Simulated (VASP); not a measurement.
# RbCl (I4mm) in VASP: further runs

Runs on RbCl. Level: PBEsol. Tasks: single point.

Everything below comes from runs of VASP 6.6.1. Logs are shortened: lines on timing, memory, paths and dates and some standing lists are left out, and cuts for length are marked.

## Step 1: The cell of the first run

The structure is tetragonal, space group I4mm (No. 107). The conventional cell has a = 4.630 Å, b = 4.630 Å, c = 6.548 Å, α = 90.00°, β = 90.00°, γ = 90.00°. Within 4.0 Å of Rb (site symmetry 4mm) lie 6 Cl at 3.05 to 3.50 Å. Cl (site symmetry 4mm) has 6 Rb at 3.05 to 3.50 Å within 4.0 Å.

## Step 2: Single point, PBEsol (one atom moved)

Input file INCAR:

```
SYSTEM = RbCl
  PREC = Accurate
  ENCUT = 500
  EDIFF = 1E-6
  ISMEAR = 0
  SIGMA = 0.02
  LREAL = .False.
  LASPH = .True.
  NELM = 120
  ALGO = Normal
  ISIF = 2
  LWAVE = .False.
  LCHARG = .False.
  GGA = PS
  NBANDS = 15
  GGA_COMPAT = .False.
```

Input file KPOINTS:

```
regular mesh
0
Gamma
  6 6 6
  0 0 0
```

Input file POSCAR:

```
RbCl
1.0
    0.0000000000      3.2740000000      3.2740000000
    3.2740000000      0.0000000000      3.2740000000
    3.2740000000      3.2740000000      0.0000000000
Rb Cl
1 1
Direct
    0.0000000000      0.0000000000      0.0000000000
    0.4656383629      0.5343616371      0.5343616371
```

Potentials or basis: VASP PAW PBE potentials, release 64 (Rb_sv, Cl).

Started as:

```sh
$ cat potpaw_PBE.64/Rb_sv/POTCAR potpaw_PBE.64/Cl/POTCAR > POTCAR
$ mpirun -np 1 vasp_std > vasp.out
```

OUTCAR:

```text
SYSTEM = RbCl
   PREC = Accurate
   ENCUT = 500
   EDIFF = 1E-6
   ISMEAR = 0
   LREAL = .False.
   LASPH = .True.
   NELM = 120
   ISIF = 2
   GGA = PS

 ion  position               nearest neighbor table
   1  0.000  0.000  0.000-   2 3.05   2 3.28   2 3.28   2 3.28   2 3.28   2 3.50
   2  0.466  0.534  0.534-   1 3.05   1 3.28   1 3.28   1 3.28   1 3.28   1 3.50

  LATTYP: Found a face centered cubic cell.
 ALAT       =     6.5480000000

  Lattice vectors:

 A1 = (   0.0000000000,   3.2740000000,   3.2740000000)
 A2 = (   3.2740000000,   0.0000000000,   3.2740000000)
 A3 = (   3.2740000000,   3.2740000000,   0.0000000000)

Analysis of symmetry for initial positions (statically):
=====================================================================
 Subroutine PRICEL returns:
 Original cell was already a primitive cell.

 Routine SETGRP: Setting up the symmetry group for a
 face centered cubic supercell.

 Subroutine GETGRP returns: Found  8 space group operations
 (whereof  8 operations were pure point group operations)
 out of a pool of 48 trial point group operations.

The static configuration has the point symmetry C_4v.

Analysis of symmetry for dynamics (positions and initial velocities):
=====================================================================
 Subroutine PRICEL returns:
 Original cell was already a primitive cell.

 Routine SETGRP: Setting up the symmetry group for a
 face centered cubic supercell.

 Subroutine GETGRP returns: Found  8 space group operations
 (whereof  8 operations were pure point group operations)
 out of a pool of 48 trial point group operations.

The dynamic configuration has the point symmetry C_4v.

 Subroutine INISYM returns: Found  8 space group operations
 (whereof  8 operations are pure point group operations),
 and found     1 'primitive' translations

----------------------------------------------------------------------------------------

                                     Primitive cell

  volume of cell :      70.1885

  direct lattice vectors                    reciprocal lattice vectors
     0.000000000  3.274000000  3.274000000    -0.152718387  0.152718387  0.152718387
     3.274000000  0.000000000  3.274000000     0.152718387 -0.152718387  0.152718387
     3.274000000  3.274000000  0.000000000     0.152718387  0.152718387 -0.152718387

  length of vectors
     4.630135203  4.630135203  4.630135203     0.264516006  0.264516006  0.264516006

  position of ions in fractional coordinates (direct lattice)
     0.000000000  0.000000000  0.000000000
     0.465638363  0.534361637  0.534361637

  ion indices of the primitive-cell ions
   primitive index   ion index
                 1           1
                 2           2

----------------------------------------------------------------------------------------

 KPOINTS: regular mesh

Automatic generation of k-mesh.
 Grid dimensions read from file:
 generate k-points for:    6    6    6

 Generating k-lattice:

  Cartesian coordinates                     Fractional coordinates (reciprocal lattice)
    -0.025453065  0.025453065  0.025453065     0.166666667  0.000000000  0.000000000
     0.025453065 -0.025453065  0.025453065     0.000000000  0.166666667  0.000000000
     0.025453065  0.025453065 -0.025453065     0.000000000  0.000000000  0.166666667

  Length of vectors
     0.044086001  0.044086001  0.044086001

  Shift w.r.t. Gamma in fractional coordinates (k-lattice)
     0.000000000  0.000000000  0.000000000

 Subroutine IBZKPT returns following result:
 ===========================================

 Found     30 irreducible k-points:

 Following reciprocal coordinates:
            Coordinates               Weight
  0.000000  0.000000  0.000000      1.000000
  0.166667  0.000000  0.000000      8.000000
  0.333333  0.000000  0.000000      8.000000
  0.500000  0.000000  0.000000      4.000000
  0.166667  0.166667  0.000000      4.000000
  0.000000  0.166667  0.166667      2.000000
[... 16 lines left out ...]
  0.500000  0.333333  0.166667      8.000000
  0.166667  0.500000  0.333333      8.000000
 [... further k-points ...]
   k-points           NKPTS =     30   k-points in BZ     NKDIM =     30   number of bands    NBANDS=     15
   number of dos      NEDOS =    301   number of ions     NIONS =      2
   total plane-waves  NPLWV =  46656
   dimension x,y,z NGX =    36 NGY =   36 NGZ =   36
   dimension x,y,z NGXF=    72 NGYF=   72 NGZF=   72
   ions per type =               1   1
   NGX,Y,Z   is equivalent  to a cutoff of  12.93, 12.93, 12.93 a.u.
   NGXF,Y,Z  is equivalent  to a cutoff of  25.85, 25.85, 25.85 a.u.
 SYSTEM =  RbCl
   PREC   = accura    normal or accurate (medium, high low for compatibility)
   ISTART =      0    job   : 0-new  1-cont  2-samecut
   ICHARG =      2    charge: 1-file 2-atom 10-const
   ISPIN  =      1    spin polarized calculation?
   LNONCOLLINEAR =      F non collinear calculations
   LSORBIT =      F    spin-orbit coupling
   LASPH  =      T    aspherical Exc in radial PAW
   ENCUT  =  500.0 eV  36.75 Ry    6.06 a.u.   8.44  8.44  8.44*2*pi/ulx,y,z
   NELM   =    120;   NELMIN=  2; NELMDL= -5     # of ELM steps
   EDIFF  = 0.1E-05   stopping-criterion for ELM
   LREAL  =      F    real-space projection
   EDIFFG = 0.1E-04   stopping-criterion for IOM
   NSW    =      0    number of steps for IOM
   IBRION =     -1    ionic relax: 0-MD 1-quasi-New 2-CG
   NFREE  =      0    steps in history (QN), initial steepest desc. (CG)
   ISIF   =      2    stress and relaxation
   ISYM   =      2    0-nonsym 1-usesym 2-fastsym
   POTIM  = 0.5000    time-step for ionic-motion
   TEBEG  =    0.0;   TEEND  =   0.0 temperature during run
   PSTRESS=    0.0 pullay stress
   NELECT =      16.0000    total number of electrons
   NUPDOWN=      -1.0000    fix difference up-down
   EMIN   =  10.00;   EMAX   =-10.00  energy-range for DOS
   EFERMI =   0.00;   METHOD = LEGACY
   ISMEAR =     0;   SIGMA  =   0.02  broadening in eV -4-tet -1-fermi 0-gaus
   EFERMI_NEDOS =   21; number of points for ismear=-14 and -15
   IALGO  =     38    algorithm
   IMIX   =      4    mixing-type and parameters
     AMIX     =   0.40;   BMIX     =  1.00
     AMIX_MAG =   1.60;   BMIX_MAG =  1.00
  volume/ion in A,a.u.               =      35.09       236.83
  Fermi-wavevector in a.u.,A,eV,Ry     =   1.000060  1.889840 13.607465  1.000120
  Thomas-Fermi vector in A             =   2.132392
   LORBIT       =      0    0 simple, 1 ext, 2 COOP (PROOUT), +10 PAW based schemes
   GGA     = PS    functional components
   LHFCALC =     F    Hartree Fock is set to
   AEXX    =    0.0000 exact exchange contribution
   IVDW    =     0    specifies the selected vdW correction
   LEPSILON=     F    determine dielectric tensor
   LRPA    =     F    only Hartree local field effects (RPA)
 non-spin polarized calculation
 Gauss-broadening in eV      SIGMA  =   0.02
  energy-cutoff  :      500.00
  volume of cell :       70.19
 maximum number of plane-waves:      1807
 NGX is ok and might be reduce to    36
   NGX = 17   NGY = 17   NGZ = 17

 number of electron      16.0000000 magnetization

 Free energy of the ion-electron system (eV)
  ---------------------------------------------------
  ext. energy  EPLUGINS =         0.00000000
  ---------------------------------------------------
  free energy    TOTEN  =        -6.86194371 eV

  energy without entropy =       -6.86194371  energy(sigma->0) =       -6.86194371

 E-fermi :  -1.7255     XC(G=0):  -7.5821

 val. band max:       -1.9056053671   @ k =   0.0000   0.0000   0.0000
 cond. band min:       2.9903235817   @ k =   0.0000   0.0000   0.0000
 fundamental gap:      4.8959289488
 Fermi energy:        -1.7254795476

 k-point     1 :       0.0000    0.0000    0.0000
  band No.  band energies     occupation
      1     -25.7222      2.00000
      2     -13.8903      2.00000
      3      -9.7905      2.00000
      4      -9.7817      2.00000
      5      -9.7817      2.00000
      6      -1.9198      2.00000
      7      -1.9198      2.00000
      8      -1.9056      2.00000
      9       2.9903      0.00000
     10       6.0490      0.00000
     11       6.0747      0.00000
     12       6.0747      0.00000
     13       7.0274      0.00000
     14       7.1246      0.00000
     15       9.9786      0.00000

 k-point     2 :       0.1667    0.0000    0.0000
  band No.  band energies     occupation
      1     -25.7177      2.00000
      2     -13.9085      2.00000
      3      -9.8043      2.00000
      4      -9.7856      2.00000
      5      -9.7640      2.00000
      6      -2.1860      2.00000
      7      -2.0086      2.00000
      8      -1.9927      2.00000
      9       3.6247      0.00000
     10       5.8416      0.00000
     11       6.3813      0.00000
     12       6.3846      0.00000
     13       7.4844      0.00000
     14       7.5878      0.00000
     15      11.0624      0.00000

 k-point     3 :       0.3333    0.0000    0.0000
  band No.  band energies     occupation
      1     -25.7087      2.00000
      2     -13.9446      2.00000
      3      -9.8109      2.00000
      4      -9.7933      2.00000
      5      -9.7503      2.00000
      6      -2.6192      2.00000
      7      -2.1770      2.00000
      8      -2.1607      2.00000
      9       4.9646      0.00000
     10       5.8183      0.00000
     11       7.2900      0.00000
     12       7.2921      0.00000
     13       8.5746      0.00000
     14       8.6939      0.00000
     15      10.9110      0.00000
[... 343 lines left out ...]
 k-point    23 :       0.5000    0.3333    0.1667
  band No.  band energies     occupation
      1     -25.7032      2.00000
      2     -13.9078      2.00000
      3      -9.9378      2.00000
      4      -9.8610      2.00000
      5      -9.7771      2.00000
      6      -2.5012      2.00000
      7      -2.2083      2.00000
      8      -2.0360      2.00000
      9       5.1186      0.00000
     10       5.5676      0.00000
     11       7.5663      0.00000
     12       8.4198      0.00000
     13       8.6530      0.00000
     14       8.9480      0.00000
     15       9.8387      0.00000

 k-point    24 :       0.1667    0.5000    0.3333
  band No.  band energies     occupation
      1     -25.7030      2.00000
      2     -13.9125      2.00000
      3      -9.9056      2.00000
      4      -9.8826      2.00000
      5      -9.7814      2.00000
      6      -2.4891      2.00000
      7      -2.1873      2.00000
      8      -2.0666      2.00000
      9       5.1621      0.00000
     10       5.5153      0.00000
     11       7.6643      0.00000
     12       8.3744      0.00000
     13       8.3984      0.00000
     14       9.1360      0.00000
     15       9.9364      0.00000

 [... further k-points ...]
[... 5 lines left out ...]
  --------------------------------------------------------------------------------------
  -------------------------------------------------------------------------------------
  Total        0.4717119     -0.0400447     -0.0400447     -0.0000000      0.0000000      0.0000000
  in kB       10.7676613     -0.9140911     -0.9140911     -0.0000000      0.0000000      0.0000000
  external PRESSURE =       2.9798263 kB  Pullay stress =       0.0000000 kB

 VOLUME and BASIS-vectors are now :
 -----------------------------------------------------------------------------
  energy-cutoff  :      500.00
  volume of cell :       70.19
      direct lattice vectors                 reciprocal lattice vectors
     0.000000000  3.274000000  3.274000000    -0.152718387  0.152718387  0.152718387
     3.274000000  0.000000000  3.274000000     0.152718387 -0.152718387  0.152718387
     3.274000000  3.274000000  0.000000000     0.152718387  0.152718387 -0.152718387

 POSITION                                       TOTAL-FORCE (eV/Angst)
 -----------------------------------------------------------------------------------
      0.00000      0.00000      0.00000         0.314019      0.000000      0.000000
      3.49900      3.27400      3.27400        -0.314019      0.000000      0.000000
 -----------------------------------------------------------------------------------
    total drift:                               -0.000192      0.000000      0.000000

  FREE ENERGIE OF THE ION-ELECTRON SYSTEM (eV)
  ---------------------------------------------------
  free  energy   TOTEN  =        -6.8619437119 eV

  energy  without entropy=       -6.8619437119  energy(sigma->0) =       -6.86194371
```

It took 41 s on 1 thread of Intel Xeon 8259CL, shared host; peak memory 0.21 GiB.

Results:

| Quantity | Value |
| --- | --- |
| Free energy | -6.8619 eV |
| Pressure | 0.3 GPa |
| Largest force | 0.314 eV/Å |
| Band gap on the k mesh | 4.90 eV |

Forces in eV/Å, atoms in the order of the input:
```
Rb   0.314  0.000  0.000
Cl  -0.314  0.000  0.000
```

Stress tensor (GPa, compression positive):
```
 1.08  0.00  0.00
 0.00 -0.09  0.00
 0.00  0.00 -0.09
```

Levels at points of the mesh, in eV from the valence-band top:
```
           k point  band 4  band 5  band 6  band 7  band 8  band 9  band 10  band 11  band 12  band 13
(0.00, 0.00, 0.00)   -7.88   -7.88   -0.01   -0.01    0.00    4.90     7.95     7.98     7.98     8.93
(0.50, 0.00, 0.00)   -7.89   -7.84   -0.90   -0.35   -0.34    7.59     7.95    10.05    10.11    11.18
(0.50, 0.50, 0.00)   -7.99   -7.98   -0.32   -0.13   -0.08    6.16     7.98     9.66    10.07    10.43
(0.00, 0.50, 0.50)   -7.99   -7.99   -0.29   -0.09   -0.09    6.09     8.05     9.09    10.09    11.03
```

Caveat: the cell differs from its parent crystal (one atom moved); the PAW data sets were made with another functional, which shifts forces and pressure a little.

(Continued in part 2 of 2.)
